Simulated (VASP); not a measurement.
# TaC (Fm-3m) in VASP: settings compared

Aim: see how the results for TaC move with the level of theory and the settings. Levels: PBE, LDA, PBEsol. Tasks: single point, relaxation of cell and atoms.

All numbers are computed with VASP 6.6.1; they aren't measurements. Logs are shortened: lines on timing, memory, paths and dates and some standing lists are left out, and cuts for length are marked.

## Step 1: The cell of the first run

It takes space group Fm-3m (No. 225, cubic). Conventional cell: a = 4.446 Å, b = 4.446 Å, c = 4.446 Å, α = 90.00°, β = 90.00°, γ = 90.00°. Within 2.9 Å of Ta (site symmetry m-3m) lie 6 C at 2.22 Å. Within 2.9 Å of C (site symmetry m-3m) lie 6 Ta at 2.22 Å.

## Step 2: Single point, PBE

INCAR

```
SYSTEM = TaC
ALGO = Normal ; EDIFF = 1E-6
ENCUT = 600 ; GGA = PE
GGA_COMPAT = .False. ; ISIF = 2
ISMEAR = 0 ; LASPH = .True.
LCHARG = .False. ; LREAL = .False.
LWAVE = .False. ; NBANDS = 14
NELM = 120 ; PREC = Accurate
SIGMA = 0.019000000000000003
```

KPOINTS

```
k-points
0
Gamma
  10 10 10
  0 0 0
```

POSCAR

```
TaC
1.0
    0.0000000000      2.2230000000      2.2230000000
    2.2230000000      0.0000000000      2.2230000000
    2.2230000000      2.2230000000      0.0000000000
Ta C
1 1
Direct
    0.0000000000      0.0000000000      0.0000000000
    0.5000000000      0.5000000000      0.5000000000
```

Potentials or basis: VASP PAW PBE potentials, release 64 (Ta_pv, C).

On the command line:

```console
$ cat potpaw_PBE.64/Ta_pv/POTCAR potpaw_PBE.64/C/POTCAR > POTCAR
$ mpirun -np 1 vasp_std > vasp.out
```

OUTCAR:

```text
SYSTEM = TaC
   EDIFF = 1E-6
   ENCUT = 600
   GGA = PE
   ISIF = 2
   ISMEAR = 0
   LASPH = .True.
   LREAL = .False.
   NELM = 120
   PREC = Accurate

 ion  position               nearest neighbor table
   1  0.000  0.000  0.000-   2 2.22   2 2.22   2 2.22   2 2.22   2 2.22   2 2.22
   2  0.500  0.500  0.500-   1 2.22   1 2.22   1 2.22   1 2.22   1 2.22   1 2.22

  LATTYP: Found a face centered cubic cell.
 ALAT       =     4.4460000000

  Lattice vectors:

 A1 = (   0.0000000000,   2.2230000000,   2.2230000000)
 A2 = (   2.2230000000,   0.0000000000,   2.2230000000)
 A3 = (   2.2230000000,   2.2230000000,   0.0000000000)

Analysis of symmetry for initial positions (statically):
=====================================================================
 Subroutine PRICEL returns:
 Original cell was already a primitive cell.

 Routine SETGRP: Setting up the symmetry group for a
 face centered cubic supercell.

 Subroutine GETGRP returns: Found 48 space group operations
 (whereof 48 operations were pure point group operations)
 out of a pool of 48 trial point group operations.

The static configuration has the point symmetry O_h .

Analysis of symmetry for dynamics (positions and initial velocities):
=====================================================================
 Subroutine PRICEL returns:
 Original cell was already a primitive cell.

 Routine SETGRP: Setting up the symmetry group for a
 face centered cubic supercell.

 Subroutine GETGRP returns: Found 48 space group operations
 (whereof 48 operations were pure point group operations)
 out of a pool of 48 trial point group operations.

The dynamic configuration has the point symmetry O_h .

 Subroutine INISYM returns: Found 48 space group operations
 (whereof 48 operations are pure point group operations),
 and found     1 'primitive' translations

----------------------------------------------------------------------------------------

                                     Primitive cell

  volume of cell :      21.9709

  direct lattice vectors                    reciprocal lattice vectors
     0.000000000  2.223000000  2.223000000    -0.224921278  0.224921278  0.224921278
     2.223000000  0.000000000  2.223000000     0.224921278 -0.224921278  0.224921278
     2.223000000  2.223000000  0.000000000     0.224921278  0.224921278 -0.224921278

  length of vectors
     3.143796749  3.143796749  3.143796749     0.389575080  0.389575080  0.389575080

  position of ions in fractional coordinates (direct lattice)
     0.000000000  0.000000000  0.000000000
     0.500000000  0.500000000  0.500000000

  ion indices of the primitive-cell ions
[... 89 lines left out ...]
   EFERMI =   0.00;   METHOD = LEGACY
   ISMEAR =     0;   SIGMA  =   0.02  broadening in eV -4-tet -1-fermi 0-gaus
   EFERMI_NEDOS =   21; number of points for ismear=-14 and -15
   IALGO  =     38    algorithm
   IMIX   =      4    mixing-type and parameters
     AMIX     =   0.40;   BMIX     =  1.00
     AMIX_MAG =   1.60;   BMIX_MAG =  1.00
  volume/ion in A,a.u.               =      10.99        74.13
  Fermi-wavevector in a.u.,A,eV,Ry     =   1.441526  2.724089 28.272865  2.077997
  Thomas-Fermi vector in A             =   2.560148
   LORBIT       =      0    0 simple, 1 ext, 2 COOP (PROOUT), +10 PAW based schemes
   GGA     = PE    functional components
   LHFCALC =     F    Hartree Fock is set to
   AEXX    =    0.0000 exact exchange contribution
   IVDW    =     0    specifies the selected vdW correction
   LEPSILON=     F    determine dielectric tensor
   LRPA    =     F    only Hartree local field effects (RPA)
 non-spin polarized calculation
 Gauss-broadening in eV      SIGMA  =   0.02
  energy-cutoff  :      600.00
  volume of cell :       21.97
 maximum number of plane-waves:       754
 NGX is ok and might be reduce to    28
   NGX = 13   NGY = 13   NGZ = 13

 number of electron      14.9999999 magnetization

 Free energy of the ion-electron system (eV)
  ---------------------------------------------------
  ext. energy  EPLUGINS =         0.00000000
  ---------------------------------------------------
  free energy    TOTEN  =       -22.20296566 eV

  energy without entropy =      -22.20280264  energy(sigma->0) =      -22.20288415

 E-fermi :   8.3765     XC(G=0): -13.2351

 val. band max:        8.3722320837   @ k =   0.2000   0.0000   0.0000
 cond. band min:       8.5745970421   @ k =  -0.4000   0.3000   0.0000
 fundamental gap:      0.2023649584
 Fermi energy:         8.3765129822

 k-point     1 :       0.0000    0.0000    0.0000
  band No.  band energies     occupation
      1     -26.5867      2.00000
      2     -26.5867      2.00000
      3     -26.5867      2.00000
      4      -6.4058      2.00000
      5       7.1161      2.00000
      6       7.1161      2.00000
      7       7.1161      2.00000
      8       7.9716      2.00000
      9       7.9716      2.00000
     10       7.9716      2.00000
     11       9.1229      0.00000
     12       9.1229      0.00000
     13      15.1068      0.00000
     14      18.5169      0.00000
[... 377 lines left out ...]
      1     -27.1207      2.00000
      2     -26.8035      2.00000
      3     -26.7811      2.00000
      4      -4.0383      2.00000
      5       2.4123      2.00000
      6       4.0915      2.00000
      7       5.7381      2.00000
      8       6.6091      2.00000
      9      11.2300      0.00000
     10      12.5101      0.00000
     11      12.7330      0.00000
     12      15.7559      0.00000
     13      18.8785      0.00000
     14      20.5946      0.00000

 [... further k-points ...]

------------------------ aborting loop because EDIFF is reached ----------------------------------------

  FORCE on cell =-STRESS in cart. coord.  units (eV):
  Direction    XX          YY          ZZ          XY          YZ          ZX
  --------------------------------------------------------------------------------------
  -------------------------------------------------------------------------------------
  Total        0.9927371      0.9927371      0.9927371      0.0000000      0.0000000      0.0000000
  in kB       72.3929778     72.3929778     72.3929778      0.0000000      0.0000000      0.0000000
  external PRESSURE =      72.3929778 kB  Pullay stress =       0.0000000 kB

 VOLUME and BASIS-vectors are now :
 -----------------------------------------------------------------------------
  energy-cutoff  :      600.00
  volume of cell :       21.97
      direct lattice vectors                 reciprocal lattice vectors
     0.000000000  2.223000000  2.223000000    -0.224921278  0.224921278  0.224921278
     2.223000000  0.000000000  2.223000000     0.224921278 -0.224921278  0.224921278
     2.223000000  2.223000000  0.000000000     0.224921278  0.224921278 -0.224921278

 POSITION                                       TOTAL-FORCE (eV/Angst)
 -----------------------------------------------------------------------------------
      0.00000      0.00000      0.00000        -0.000000     -0.000000     -0.000000
      2.22300      2.22300      2.22300         0.000000      0.000000      0.000000
 -----------------------------------------------------------------------------------
    total drift:                                0.000000      0.000000      0.000000

  FREE ENERGIE OF THE ION-ELECTRON SYSTEM (eV)
  ---------------------------------------------------
  free  energy   TOTEN  =       -22.2029656611 eV

  energy  without entropy=      -22.2028026372  energy(sigma->0) =      -22.20288415
```

OSZICAR:

```text
N       E                     dE             d eps       ncg     rms          rms(c)
DAV:   1     0.857890298802E+02    0.85789E+02   -0.84221E+03  1316   0.116E+03
DAV:   2    -0.226523754133E+02   -0.10844E+03   -0.10266E+03  1640   0.302E+02
DAV:   3    -0.256485622463E+02   -0.29962E+01   -0.29747E+01  1568   0.443E+01
DAV:   4    -0.256661172850E+02   -0.17555E-01   -0.17550E-01  1484   0.368E+00
DAV:   5    -0.256662158153E+02   -0.98530E-04   -0.98529E-04  1538   0.259E-01    0.249E+01
DAV:   6    -0.222542871785E+02    0.34119E+01   -0.75216E+00  1512   0.250E+01    0.904E+00
DAV:   7    -0.222312426753E+02    0.23045E-01   -0.43633E-01  1682   0.490E+00    0.613E+00
DAV:   8    -0.222098857074E+02    0.21357E-01   -0.10379E-01  1514   0.253E+00    0.159E+00
DAV:   9    -0.222029570903E+02    0.69286E-02   -0.14239E-02  1478   0.816E-01    0.121E-01
DAV:  10    -0.222029740414E+02   -0.16951E-04   -0.77604E-04  1706   0.300E-01    0.311E-02
DAV:  11    -0.222029670745E+02    0.69669E-05   -0.24101E-05  1472   0.516E-02    0.783E-03
DAV:  12    -0.222029658844E+02    0.11901E-05   -0.21284E-06  1512   0.137E-02    0.183E-03
DAV:  13    -0.222029656611E+02    0.22330E-06   -0.42745E-08   904   0.188E-03
   1 F= -.22202966E+02 E0= -.22202884E+02  d E =-.163024E-03
```

stdout:

```text
POSCAR found type information on POSCAR TaC
 POSCAR found :  2 types and       2 ions
 scaLAPACK will be used
 LDA part: xc-table for (Slater+PW92), standard interpolation
 POSCAR, INCAR and KPOINTS ok, starting setup
 FFT: planning ... GRIDC
 FFT: planning ... GRID_SOFT
 FFT: planning ... GRID
 WAVECAR not read
 entering main loop
```

Wall time 30 s (1 thread of Intel Xeon 8259CL, shared host); peak memory 0.17 GiB.

Results:

```
Free energy            : -22.2030 eV
Pressure               : 7.2 GPa
Band gap on the k mesh : zero (an odd number of electrons rules out a gap without spin polarisation)
```

Caveat: the cell stands under pressure; spin-orbit coupling is left out, which moves the levels of the heavy elements.

## Step 3: Relaxation of cell and atoms, LDA

INCAR

```
ALGO     = Normal         # electronic algorithm
EDIFF    = 1E-7           # SCF threshold, eV
EDIFFG   = -0.01          # ionic threshold
ENCUT    = 600            # plane-wave cutoff, eV
GGA      = CA             # functional
GGA_COMPAT= False        
IBRION   = 2              # ionic algorithm
ISIF     = 3              # what is computed and relaxed
ISMEAR   = -1             # smearing method
LASPH    = True           # aspherical terms in the spheres
LCHARG   = False          # write CHGCAR
LREAL    = False          # projectors in reciprocal space
LWAVE    = False          # write WAVECAR
NELM     = 120            # most SCF steps
NELMIN   = 4            
NSW      = 80             # ionic steps
PREC     = Accurate       # precision mode
SIGMA    = 0.05           # smearing width, eV
```

KPOINTS

```
k-points
0
Gamma
  10 10 10
```

POSCAR is that of step 2.

Potentials or basis: VASP PAW LDA potentials, release 64 (Ta_pv, C).

On the command line:

```console
$ cat potpaw_LDA.64/Ta_pv/POTCAR potpaw_LDA.64/C/POTCAR > POTCAR
$ mpirun -np 1 vasp_std > vasp.out
```

OUTCAR:

```text
EDIFF = 1E-7
   EDIFFG = -0.01
   ENCUT = 600
   GGA = CA
   IBRION = 2
   ISIF = 3
   ISMEAR = -1
   LASPH = True
   LREAL = False
   NELM = 120
   NELMIN = 4
   NSW = 80
   PREC = Accurate

 ion  position               nearest neighbor table
   1  0.000  0.000  0.000-   2 2.22   2 2.22   2 2.22   2 2.22   2 2.22   2 2.22
   2  0.500  0.500  0.500-   1 2.22   1 2.22   1 2.22   1 2.22   1 2.22   1 2.22

  LATTYP: Found a face centered cubic cell.
 ALAT       =     4.4460000000

  Lattice vectors:

 A1 = (   0.0000000000,   2.2230000000,   2.2230000000)
 A2 = (   2.2230000000,   0.0000000000,   2.2230000000)
 A3 = (   2.2230000000,   2.2230000000,   0.0000000000)

Analysis of symmetry for initial positions (statically):
=====================================================================
 Subroutine PRICEL returns:
 Original cell was already a primitive cell.

 Routine SETGRP: Setting up the symmetry group for a
 face centered cubic supercell.

 Subroutine GETGRP returns: Found 48 space group operations
 (whereof 48 operations were pure point group operations)
 out of a pool of 48 trial point group operations.

The static configuration has the point symmetry O_h .

Analysis of symmetry for dynamics (positions and initial velocities):
=====================================================================
 Subroutine PRICEL returns:
 Original cell was already a primitive cell.
[... 228 lines left out ...]

 number of electron      14.9999999 magnetization

 Free energy of the ion-electron system (eV)
  ---------------------------------------------------
  ext. energy  EPLUGINS =         0.00000000
  ---------------------------------------------------
  free energy    TOTEN  =       -24.30359132 eV

  energy without entropy =      -24.30142467  energy(sigma->0) =      -24.30250800

 E-fermi :   8.4611     XC(G=0): -13.4980

 val. band max:        8.4165311081   @ k =   0.2000   0.0000   0.0000
 cond. band min:       8.6595643785   @ k =  -0.4000   0.3000   0.0000
 fundamental gap:      0.2430332704
 Fermi energy:         8.4610695646

 k-point     1 :       0.0000    0.0000    0.0000
  band No.  band energies     occupation
      1     -26.2418      2.00000
      2     -26.2418      2.00000
      3     -26.2418      2.00000
      4      -6.2404      2.00000
      5       7.1320      2.00000
      6       7.1320      2.00000
      7       7.1320      2.00000
      8       8.0965      1.99864
      9       8.0965      1.99864
     10       8.0965      1.99864
     11       9.1945      0.00000
[... 309 lines left out ...]
 k-point    24 :       0.4000    0.3000    0.0000
  band No.  band energies     occupation
      1     -26.8242      2.00000
      2     -26.4780      2.00000
      3     -26.4535      2.00000
      4      -3.8246      2.00000
      5       2.5176      2.00000
      6       4.1072      2.00000
      7       5.8429      2.00000
      8       6.7149      2.00000
      9      11.3537      0.00000
     10      12.6527      0.00000
     11      12.8839      0.00000

 [... further k-points ...]

------------------------ aborting loop because EDIFF is reached ----------------------------------------

  FORCE on cell =-STRESS in cart. coord.  units (eV):
  Direction    XX          YY          ZZ          XY          YZ          ZX
  --------------------------------------------------------------------------------------
  -------------------------------------------------------------------------------------
  Total       -0.0136309     -0.0136309     -0.0136309      0.0000000      0.0000000     -0.0000000
  in kB       -1.0110304     -1.0110304     -1.0110304      0.0000000      0.0000000     -0.0000000
  external PRESSURE =      -1.0110304 kB  Pullay stress =       0.0000000 kB
[... 17 lines left out ...]
  FREE ENERGIE OF THE ION-ELECTRON SYSTEM (eV)
  ---------------------------------------------------
  free  energy   TOTEN  =       -24.3035913212 eV

  energy  without entropy=      -24.3014246694  energy(sigma->0) =      -24.30250800

 reached required accuracy - stopping structural energy minimisation
```

OSZICAR:

```text
N       E                     dE             d eps       ncg     rms          rms(c)
DAV:   1     0.822277963355E+02    0.82228E+02   -0.88920E+03  1034   0.148E+03
DAV:   2    -0.242149644580E+02   -0.10644E+03   -0.10131E+03  1199   0.338E+02
[... 23 lines left out ...]
DAV:   1    -0.244142339376E+02   -0.15577E+00   -0.39543E+00  1040   0.294E+01    0.391E+00
DAV:   2    -0.243264940380E+02    0.87740E-01   -0.13407E-01  1052   0.483E+00    0.143E+00
DAV:   3    -0.243044976073E+02    0.21996E-01   -0.44684E-02  1097   0.242E+00    0.197E-01
DAV:   4    -0.243035317861E+02    0.96582E-03   -0.29826E-03  1237   0.685E-01    0.176E-01
DAV:   5    -0.243035908216E+02   -0.59036E-04   -0.23744E-04  1205   0.152E-01    0.231E-02
DAV:   6    -0.243035912395E+02   -0.41783E-06   -0.10878E-05  1158   0.344E-02    0.124E-02
DAV:   7    -0.243035913212E+02   -0.81765E-07   -0.34918E-07  1131   0.633E-03
   3 F= -.24303591E+02 E0= -.24302508E+02  d E =-.710722E-02
```

It took 51 s on 1 thread of Intel Xeon 8259CL, shared host; peak memory 0.16 GiB.

Results:

- Free energy: -24.3036 eV
- Relaxed volume: 10.80 Å³/atom
- Relaxed cell: a = 3.126 Å, b = 3.126 Å, c = 3.126 Å, α = 60.00°, β = 60.00°, γ = 60.00°
- Space group after relaxing (to 0.1 Å): Fm-3m (No. 225)
- Energy gained by relaxing: 3.6 meV/atom
- Ionic steps: 3
- Pressure after relaxing: -0.1 GPa
- Band gap on the k mesh: zero (an odd number of electrons rules out a gap without spin polarisation)

The path:
```tsv
step	energy change (eV)	largest force (eV/Å)	pressure (GPa)	volume (Å³)
1	0.0000	0.0000	-5.97	21.97
2	0.0380	0.0000	16.68	20.70
3	-0.0071	0.0000	-0.10	21.60
```

Final structure:
```
Ta C
1.0
     0.00000    2.21045    2.21045
     2.21045    0.00000    2.21045
     2.21045    2.21045    0.00000
Ta C
1 1
Cartesian
  0.0000 0.0000 0.0000
  2.2104 2.2104 2.2104
```

Levels at points of the mesh, in eV from the Fermi level:
```tsv
k point	band 5	band 6	band 7	band 8	band 9	band 10	band 11
(0.00, 0.00, 0.00)	-1.33	-1.33	-1.33	-0.36	-0.36	-0.36	0.73
(0.50, 0.00, 0.00)	-8.76	-5.51	-5.51	2.85	2.85	3.88	5.69
(0.50, 0.50, 0.00)	-4.61	-4.42	-1.61	-1.61	2.76	4.28	4.28
```

Caveat: spin-orbit coupling is left out, which moves the levels of the heavy elements. Zero-point motion and thermal expansion aren't in these numbers.

## Step 4: Relaxation of cell and atoms, PBEsol

INCAR

```
SYSTEM = TaC
PREC = Accurate ; ENCUT = 600
EDIFF = 1E-7 ; ISMEAR = -1
SIGMA = 0.05 ; LREAL = .False.
LASPH = .True. ; NELM = 120
ALGO = Normal ; ISIF = 3
LWAVE = .False. ; LCHARG = .False.
GGA = PS ; IBRION = 2
NSW = 80 ; EDIFFG = -0.005
GGA_COMPAT = .False. ; NELMIN = 4
```

KPOINTS

```
regular mesh
0
Gamma
  10 10 10
  0 0 0
```

POSCAR is that of step 3.

Potentials or basis: VASP PAW PBE potentials, release 64 (Ta_pv, C).

On the command line:

```console
$ cat potpaw_PBE.64/Ta_pv/POTCAR potpaw_PBE.64/C/POTCAR > POTCAR
$ mpirun -np 1 vasp_std > vasp.out
```

Wall time 55 s (1 thread of Intel Xeon 8259CL, shared host); peak memory 0.17 GiB.

The run converged. Its results:

```
Free energy                           : -23.5352 eV
Relaxed volume                        : 10.96 Å³/atom
Relaxed cell                          : a = 3.141 Å, b = 3.141 Å, c = 3.141 Å, α = 60.00°, β = 60.00°, γ = 60.00°
Space group after relaxing (to 0.1 Å) : Fm-3m (No. 225)
Energy gained by relaxing             : 0.1 meV/atom
Ionic steps                           : 3
Pressure after relaxing               : 0.0 GPa
Band gap on the k mesh                : zero (an odd number of electrons rules out a gap without spin polarisation)
```

The path:
| step | energy change (eV) | largest force (eV/Å) | pressure (GPa) | volume (Å³) |
| --- | --- | --- | --- | --- |
| 1 | 0.0000 | 0.0000 | -0.79 | 21.97 |
| 2 | 0.0006 | 0.0000 | 1.94 | 21.80 |
| 3 | -0.0001 | 0.0000 | 0.01 | 21.92 |

Final structure:
```
Ta C
1.0
     0.00000    2.22128    2.22128
     2.22128    0.00000    2.22128
     2.22128    2.22128    0.00000
Ta C
1 1
Direct
  0.00000 0.00000 0.00000
  0.50000 0.50000 0.50000
```

Levels at points of the mesh, in eV from the Fermi level:
```
           k point  band 4  band 5  band 6  band 7  band 8  band 9  band 10  band 11
(0.00, 0.00, 0.00)  -14.78   -1.31   -1.31   -1.31   -0.38   -0.38    -0.38     0.72
(0.50, 0.00, 0.00)  -10.22   -8.75   -5.46   -5.46    2.82    2.82     3.82     5.48
(0.50, 0.50, 0.00)  -12.65   -4.57   -4.54   -1.67   -1.67    2.71     4.22     4.22
```

Caveat: the PAW data sets were made with another functional, which shifts forces and pressure a little; spin-orbit coupling is left out, which moves the levels of the heavy elements.

## Step 5: Overview

```tsv
task	level	potentials or basis	cell	smearing	gap on the mesh (eV)	pressure (GPa)	relaxed volume (Å³/atom)
single point	PBE	VASP PAW PBE potentials, release 64 (Ta_pv, C)	as given	gaussian 0.019 eV	none	7.2	-
relaxation of cell and atoms	LDA	VASP PAW LDA potentials, release 64 (Ta_pv, C)	relaxed	fermi-dirac 0.05 eV	none	-0.1	10.80
relaxation of cell and atoms	PBEsol	VASP PAW PBE potentials, release 64 (Ta_pv, C)	relaxed	fermi-dirac 0.05 eV	none	0.0	10.96
```

Alike in all rows: no spin polarisation; k mesh 10 × 10 × 10; cutoff (eV) 600.

Caveats: spin-orbit coupling is left out, which moves the levels of the heavy elements; the cell stands under pressure (at least some runs); the PAW data sets were made with another functional, which shifts forces and pressure a little (at least some runs).

Total energies depend on the potentials used, so only differences within one code and one set of settings carry meaning.
